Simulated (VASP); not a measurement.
Wanted: the native input for a VASP 6.6.1 run.

| Quantity | Value |
| --- | --- |
| Task | single point |
| Functional | PBE |
| Potentials or basis | VASP PAW PBE potentials, release 64 (Ta_pv) |
| Cutoff | 520 eV |
| k mesh | 10 × 10 × 10 |
| Occupations | gaussian, width 0.1 eV |
| Spin | no spin polarisation |
| Dipole correction | no |
| Further INCAR settings | ALGO = Normal; EDIFF = 1e-06; NBANDS = 18 |

The structure of Ta lies in POSCAR:

```
Ta
1.0
    3.3210768735      0.0000000000      0.0000000000
    0.0000000000      3.3210768735      0.0000000000
    0.0000000000      0.0000000000      3.3204190754
Ta
2
Direct
    0.5000000000      0.0000000000      0.7500000000
    0.0000000000      0.5000000000      0.2500000000
```

This cell differs from its parent crystal: atoms taken out, then relaxed in part.

The input as run:

INCAR

```
SYSTEM = Ta
PREC = Accurate
ENCUT = 520
EDIFF = 1E-6
ISMEAR = 0
SIGMA = 0.1
LREAL = .False.
LASPH = .True.
NELM = 80
ALGO = Normal
ISIF = 2
LWAVE = .False.
LCHARG = .False.
GGA = PE
NBANDS = 18
```

KPOINTS

```
regular mesh
0
Gamma
  10 10 10
  0 0 0
```

Potentials or basis: VASP PAW PBE potentials, release 64 (Ta_pv).

Launch:

```sh
$ cat potpaw_PBE.64/Ta_pv/POTCAR > POTCAR
$ mpirun -np 1 vasp_std > vasp.out
```

It gave:

```
Pressure               : 0.1 GPa
Band gap on the k mesh : zero (bands 11 and 12 overlap by 2.73 eV)
```

Caveat: the cell differs from its parent crystal (atoms taken out, then relaxed in part); spin-orbit coupling is left out, which moves the levels of the heavy elements.

It took 27 s on 1 thread of Intel(R) Xeon(R) 6975P-C (Granite Rapids), on a shared host, peak memory 0.2 GiB.
